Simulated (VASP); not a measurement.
Crystal: ScWSe2O2.

```
Sc W Se O
1.0
     3.57202   -3.87883    0.00000
     3.57202    3.87883    0.00000
    -0.10624    0.00000    4.38084
Sc W Se O
1 1 2 2
Cartesian
  -0.0531 0.0000 2.1904
  3.5720 0.0000 0.0000
  0.0000 0.0000 0.0000
  3.5189 0.0000 2.1904
  1.7329 1.9394 2.1904
  1.7329 -1.9394 2.1904
```

The cell was generated, and may not be a known phase.

| Item | Value |
| --- | --- |
| Program | VASP 6.6.1 |
| Task | relaxation of cell and atoms |
| Functional | PBE |
| Potentials or basis | VASP PAW PBE potentials, release 64 (Sc_sv, W_sv, Se, O) |
| Cutoff | 600 eV |
| k mesh | 2 × 2 × 3 |
| Occupations | gaussian, width 0.15 eV |
| Spin | no spin polarisation |

At the start: pressure 8.5 GPa; volume 20.23 Å³/atom.

Q: How do energy, volume and symmetry change on relaxing?

A: Over 14 steps the energy falls by 1133.0 meV/atom and the volume is 16.19 Å³/atom (-20.0 %); space group C2/m (No. 12, to 0.1 Å) before, P4/mmm (No. 123, to 0.1 Å).

The path:
| step | energy change (eV) | largest force (eV/Å) | pressure (GPa) | volume (Å³) |
| --- | --- | --- | --- | --- |
| 1 | 0.0000 | 0.0000 | 8.52 | 121.40 |
| 2 | -3.9134 | 0.0000 | -18.68 | 132.56 |
| 3 | -4.1329 | 0.0000 | -17.51 | 129.69 |
| 4 | -6.4941 | 0.0000 | 2.24 | 96.24 |
| 5 | -6.6260 | 0.0000 | -3.83 | 100.93 |
| 6 | -6.7796 | 0.0000 | 0.16 | 97.05 |
| 7 | -6.7830 | 0.0000 | -0.48 | 97.51 |
| 8 | -6.7858 | 0.0000 | 0.23 | 96.92 |
| 9 | -6.7859 | 0.0000 | 0.45 | 96.74 |
| 10 | -6.7885 | 0.0000 | 0.37 | 96.81 |
| 11 | -6.7940 | 0.0000 | 0.12 | 96.99 |
| 12 | -6.7934 | 0.0000 | -0.26 | 97.28 |
| 13 | -6.7958 | 0.0000 | -0.08 | 97.14 |
| 14 | -6.7982 | 0.0000 | -0.06 | 97.13 |

Final structure:
```
Sc W Se O
1.0
     3.05894   -3.07007    0.02228
     3.05894    3.07007    0.02228
    -0.03758    0.00000    5.17128
Sc W Se O
1 1 2 2
Direct
  0.00000 0.00000 0.50000
  0.50000 0.50000 0.00000
  0.00000 0.00000 0.00000
  0.50000 0.50000 0.50000
  0.00000 0.50000 0.50000
  0.50000 0.00000 0.50000
```

Caveat: the k points lie up to 0.72 Å⁻¹ apart in the final cell, too coarse for converged energies and pressures of a metal; the volume moved by over 15 % at a fixed basis, so the end points are rough; an odd number of electrons without spin polarisation forces a metal; a magnetic or distorted state may lie lower.

The PBE cell relaxation behind this (6 atoms in its input) took 7.7 min (wall time) on one MPI rank of Intel Xeon 8481C. Command: `mpirun -np 1 vasp_std > vasp.out`. The host was shared, so the time is rough.
